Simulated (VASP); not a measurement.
# Ti7SiO15 (a cell with a defect) in VASP: further runs, part 2 of 2

VASP 6.6.1. Earlier steps stand in the parts before.

### Step 3. Single point, PBE

The input, INCAR:

```
ALGO     = Normal         # electronic algorithm
EDIFF    = 1E-6           # SCF threshold, eV
ENCUT    = 1000           # plane-wave cutoff, eV
GGA      = PE             # functional
GGA_COMPAT= F            
ISIF     = 2              # what is computed and relaxed
ISMEAR   = -1             # smearing method
LASPH    = T              # aspherical terms in the spheres
LCHARG   = F              # write CHGCAR
LREAL    = Auto         
LWAVE    = F              # write WAVECAR
NBANDS   = 106            # bands
NELM     = 120            # most SCF steps
PREC     = Accurate       # precision mode
SIGMA    = 0.01           # smearing width, eV
```

The input, KPOINTS:

```
k-points
0
Gamma
  1 1 1
```

The input, POSCAR:

```
Ti7SiO15
1.0
    4.6435389800      4.6435389800      0.0000000000
   -4.6435389800      4.6435389800      0.0000000000
    0.0000000000      0.0000000000      5.9273749100
Ti Si O
7 1 15
Direct
   -0.0005641172      0.4940577671      0.0447201340
    0.5021330735      0.0122405562      0.0179568530
    0.0000845260     -0.0015487110      0.2888450665
    0.0117569811      0.4950133960      0.5419262403
    0.4951993533      0.0449522446      0.5223477588
   -0.0022038148     -0.0087903860      0.7889659539
    0.5092020354      0.5567026596      0.7459271713
    0.5110200453      0.5065404878      0.2529298421
    0.2007163080      0.4935972348      0.2494294730
    0.7037797064      0.0099728893      0.2242687564
   -0.0037576943      0.1993585074     -0.0200464796
   -0.0007598730      0.7897305301     -0.0111497924
    0.4990698926      0.6868002000      0.0251418212
    0.2962366647      0.0121957628      0.2239520901
    0.7863982656      0.4938679335      0.2411448612
    0.2105070086      0.4910154754      0.7496586714
    0.6952041350     -0.0029726250      0.7328443140
   -0.0005393516      0.2002174428      0.4893080063
    0.4987063767      0.6914283511      0.4688495400
    0.0023567154      0.7919839837      0.4868284939
    0.5025049881      0.3147301027      0.4606637916
    0.2990999981      0.0017364988      0.7336816156
    0.7925023384      0.4979321828      0.7365290818
```

Potentials or basis: VASP PAW PBE potentials, release 64 (Ti_sv, Si, O_h).

The run is started by

```
> cat potpaw_PBE.64/Ti_sv/POTCAR potpaw_PBE.64/Si/POTCAR potpaw_PBE.64/O_h/POTCAR > POTCAR
> mpirun -np 1 vasp_gam > vasp.out
```

OUTCAR:

```text
EDIFF = 1E-6
   ENCUT = 1000
   GGA = PE
   ISIF = 2
   ISMEAR = -1
   LASPH = T
   LREAL = Auto
   NELM = 120
   PREC = Accurate

 ion  position               nearest neighbor table
   1  0.999  0.494  0.045-   9 1.79  15 1.82  12 1.97  11 1.97
   2  0.502  0.012  0.018-  10 1.80  14 1.82  17 2.12  13 2.14  22 2.15
   3  0.000  0.998  0.289-  18 1.78  20 1.79  14 1.98  10 1.98
   4  0.012  0.495  0.542-  16 1.79  23 1.84  18 1.96  20 1.98   9 2.13
   5  0.495  0.045  0.522-  21 1.81  22 1.82  17 1.84  14 2.21
   6  0.998  0.991  0.789-  11 1.77  12 1.78  22 2.01  17 2.02  20 2.22
   7  0.509  0.557  0.746-  13 1.86  19 1.87  23 1.90  16 2.01   8 2.94   8 3.02
   8  0.511  0.507  0.253-  21 1.76  19 1.77  13 1.80  15 1.81   9 2.04   7 2.94   7 3.02
   9  0.201  0.494  0.249-   1 1.79   8 2.04   4 2.13
  10  0.704  0.010  0.224-   2 1.80   3 1.98
  11  0.996  0.199  0.980-   6 1.77   1 1.97
  12  0.999  0.790  0.989-   6 1.78   1 1.97
  13  0.499  0.687  0.025-   8 1.80   7 1.86   2 2.14
  14  0.296  0.012  0.224-   2 1.82   3 1.98   5 2.21
  15  0.786  0.494  0.241-   8 1.81   1 1.82
  16  0.211  0.491  0.750-   4 1.79   7 2.01
  17  0.695  0.997  0.733-   5 1.84   6 2.02   2 2.12
  18  0.999  0.200  0.489-   3 1.78   4 1.96
  19  0.499  0.691  0.469-   8 1.77   7 1.87
  20  0.002  0.792  0.487-   3 1.79   4 1.98   6 2.22
  21  0.503  0.315  0.461-   8 1.76   5 1.81
  22  0.299  0.002  0.734-   5 1.82   6 2.01   2 2.15
  23  0.793  0.498  0.737-   4 1.84   7 1.90

  LATTYP: Found a simple tetragonal cell.
 ALAT       =     6.5669558029
 C/A-ratio  =     0.9026061828

  Lattice vectors:

 A1 = (   4.6435389800,   4.6435389800,   0.0000000000)
 A2 = (  -4.6435389800,   4.6435389800,   0.0000000000)
 A3 = (   0.0000000000,   0.0000000000,   5.9273749100)

Analysis of symmetry for initial positions (statically):
=====================================================================
 Subroutine PRICEL returns:
 Original cell was already a primitive cell.

 Routine SETGRP: Setting up the symmetry group for a
 simple tetragonal supercell.

 Subroutine GETGRP returns: Found  1 space group operations
 (whereof  1 operations were pure point group operations)
 out of a pool of 16 trial point group operations.

The static configuration has the point symmetry C_1 .

Analysis of symmetry for dynamics (positions and initial velocities):
=====================================================================
 Subroutine PRICEL returns:
 Original cell was already a primitive cell.

 Routine SETGRP: Setting up the symmetry group for a
 simple tetragonal supercell.

 Subroutine GETGRP returns: Found  1 space group operations
 (whereof  1 operations were pure point group operations)
 out of a pool of 16 trial point group operations.

The dynamic configuration has the point symmetry C_1 .

 Subroutine INISYM returns: Found  1 space group operations
 (whereof  1 operations are pure point group operations),
 and found     1 'primitive' translations

----------------------------------------------------------------------------------------

                                     Primitive cell

  volume of cell :     255.6175
[... 73 lines left out ...]
     0.000000000  0.000000000  0.168708748     0.000000000  0.000000000  1.000000000

  Length of vectors
     0.152277559  0.152277559  0.168708748

  Shift w.r.t. Gamma in fractional coordinates (k-lattice)
     0.000000000  0.000000000  0.000000000

 Subroutine IBZKPT returns following result:
 ===========================================

 Found      1 irreducible k-points:

 Following reciprocal coordinates:
            Coordinates               Weight
  0.000000  0.000000  0.000000      1.000000
   k-points           NKPTS =      1   k-points in BZ     NKDIM =      1   number of bands    NBANDS=    106
   number of dos      NEDOS =    301   number of ions     NIONS =     23
   total plane-waves  NPLWV = 313600
   dimension x,y,z NGX =    70 NGY =   70 NGZ =   64
   dimension x,y,z NGXF=   140 NGYF=  140 NGZF=  128
   ions per type =               7   1  15
   NGX,Y,Z   is equivalent  to a cutoff of  17.72, 17.72, 17.95 a.u.
   NGXF,Y,Z  is equivalent  to a cutoff of  35.44, 35.44, 35.90 a.u.
 SYSTEM =  unknown system
   PREC   = accura    normal or accurate (medium, high low for compatibility)
   ISTART =      0    job   : 0-new  1-cont  2-samecut
   ICHARG =      2    charge: 1-file 2-atom 10-const
   ISPIN  =      1    spin polarized calculation?
   LNONCOLLINEAR =      F non collinear calculations
   LSORBIT =      F    spin-orbit coupling
   LASPH  =      T    aspherical Exc in radial PAW
   ENCUT  = 1000.0 eV  73.50 Ry    8.57 a.u.  16.93 16.93 15.28*2*pi/ulx,y,z
   NELM   =    120;   NELMIN=  2; NELMDL= -5     # of ELM steps
   EDIFF  = 0.1E-05   stopping-criterion for ELM
   LREAL  =      T    real-space projection
   EDIFFG = 0.1E-04   stopping-criterion for IOM
   NSW    =      0    number of steps for IOM
[... 5 lines left out ...]
   TEBEG  =    0.0;   TEEND  =   0.0 temperature during run
   PSTRESS=    0.0 pullay stress
   NELECT =     178.0000    total number of electrons
   NUPDOWN=      -1.0000    fix difference up-down
   EMIN   =  10.00;   EMAX   =-10.00  energy-range for DOS
   EFERMI =   0.00;   METHOD = LEGACY
   ISMEAR =    -1;   SIGMA  =   0.01  broadening in eV -4-tet -1-fermi 0-gaus
   EFERMI_NEDOS =   21; number of points for ismear=-14 and -15
   IALGO  =     38    algorithm
   IMIX   =      4    mixing-type and parameters
     AMIX     =   0.40;   BMIX     =  1.00
     AMIX_MAG =   1.60;   BMIX_MAG =  1.00
  volume/ion in A,a.u.               =      11.11        75.00
  Fermi-wavevector in a.u.,A,eV,Ry     =   1.451058  2.742101 28.647992  2.105568
  Thomas-Fermi vector in A             =   2.568598
   LORBIT       =      0    0 simple, 1 ext, 2 COOP (PROOUT), +10 PAW based schemes
   GGA     = PE    functional components
   LHFCALC =     F    Hartree Fock is set to
   AEXX    =    0.0000 exact exchange contribution
   IVDW    =     0    specifies the selected vdW correction
   LEPSILON=     F    determine dielectric tensor
   LRPA    =     F    only Hartree local field effects (RPA)
 non-spin polarized calculation
  energy-cutoff  :     1000.00
  volume of cell :      255.62
 maximum number of plane-waves:      9178
 NGX is ok and might be reduce to    70
   NGX = 33   NGY = 33   NGZ = 31

 number of electron     177.9999999 magnetization

 Free energy of the ion-electron system (eV)
  ---------------------------------------------------
  ext. energy  EPLUGINS =         0.00000000
  ---------------------------------------------------
  free energy    TOTEN  =      -199.72975900 eV

  energy without entropy =     -199.72975900  energy(sigma->0) =     -199.72975900

 E-fermi :   6.7563     XC(G=0): -11.0101

 val. band max:        6.3655111502   @ k =   0.0000   0.0000   0.0000
 cond. band min:       7.2076267369   @ k =   0.0000   0.0000   0.0000
 fundamental gap:      0.8421155867
 Fermi energy:         6.7563238174

 k-point     1 :       0.0000    0.0000    0.0000
  band No.  band energies     occupation
      1     -51.9706      2.00000
      2     -51.8972      2.00000
      3     -51.8322      2.00000
      4     -51.7608      2.00000
      5     -51.7540      2.00000
      6     -51.7146      2.00000
[... 93 lines left out ...]
    100       8.2013      0.00000
    101       8.2634      0.00000
 [bands above 101 left out]

------------------------ aborting loop because EDIFF is reached ----------------------------------------

  FORCE on cell =-STRESS in cart. coord.  units (eV):
  Direction    XX          YY          ZZ          XY          YZ          ZX
  --------------------------------------------------------------------------------------
  -------------------------------------------------------------------------------------
  Total        1.1373408      1.3995937      3.7509791     -2.0582283     -0.2312605      1.5555328
  in kB        7.1287043      8.7724716     23.5106502    -12.9007082     -1.4495109      9.7498781
  external PRESSURE =      13.1372754 kB  Pullay stress =       0.0000000 kB

 VOLUME and BASIS-vectors are now :
 -----------------------------------------------------------------------------
  energy-cutoff  :     1000.00
  volume of cell :      255.62
      direct lattice vectors                 reciprocal lattice vectors
     4.643538980  4.643538980  0.000000000     0.107676495  0.107676495  0.000000000
    -4.643538980  4.643538980  0.000000000    -0.107676495  0.107676495  0.000000000
     0.000000000  0.000000000  5.927374910     0.000000000  0.000000000  0.168708748

 POSITION                                       TOTAL-FORCE (eV/Angst)
 -----------------------------------------------------------------------------------
      2.34674      6.93510      0.26507        -0.018687      0.001816     -0.060960
      2.27484      2.38851      0.10644        -0.015491     -0.002820     -0.076129
     -4.63595      4.63674      1.71209         0.019042     -0.014296     -0.073043
     -2.24402      2.35321      3.21220        -0.009423     -0.021184     -0.065167
      2.09074      2.50821      3.09615         0.033602     -0.044267     -0.065517
      0.03059      9.23603      4.67650        -0.020660      0.002730     -0.082525
[... 15 lines left out ...]
      1.38082      1.39695      4.34881        -0.016193     -0.019897      0.032742
      1.36785      5.99218      4.36568         0.014847     -0.005920      0.033800
 -----------------------------------------------------------------------------------
    total drift:                               -0.031388     -0.014561     -0.032372

  FREE ENERGIE OF THE ION-ELECTRON SYSTEM (eV)
  ---------------------------------------------------
  free  energy   TOTEN  =      -199.7297589962 eV

  energy  without entropy=     -199.7297589962  energy(sigma->0) =     -199.72975900
```

Run time: 3.6 min. Hardware: 1 thread of Intel Xeon Platinum 8259CL at 2.50GHz (Skylake/Cascade Lake), shared host; peak memory 0.61 GiB.

Results:

| Quantity | Value |
| --- | --- |
| Free energy | -199.7298 eV |
| Pressure | 1.3 GPa |
| Largest force | 0.086 eV/Å |

Forces on the atoms (eV/Å):
```
Ti  -0.019  0.002 -0.061
Ti  -0.015 -0.003 -0.076
Ti   0.019 -0.014 -0.073
Ti  -0.009 -0.021 -0.065
Ti   0.034 -0.044 -0.066
Ti  -0.021  0.003 -0.083
Ti   0.022 -0.027 -0.004
Si  -0.005  0.002 -0.011
O    0.053  0.038  0.042
O    0.009  0.013  0.037
O   -0.015  0.015  0.039
O    0.015 -0.014  0.045
O   -0.023  0.012  0.046
O   -0.014 -0.006  0.028
O   -0.015 -0.017  0.032
O    0.031  0.015  0.047
O    0.023  0.022  0.023
O   -0.011  0.012  0.041
O   -0.024  0.029 -0.041
O    0.016 -0.017  0.042
O   -0.048  0.026 -0.009
O   -0.016 -0.020  0.033
O    0.015 -0.006  0.034
```

Stress tensor (GPa, compression positive):
```
 0.71 -1.29  0.97
-1.29  0.88 -0.14
 0.97 -0.14  2.35
```

Caveat: the k points lie up to 1.06 Å⁻¹ apart, too coarse for converged energies, forces and pressures.
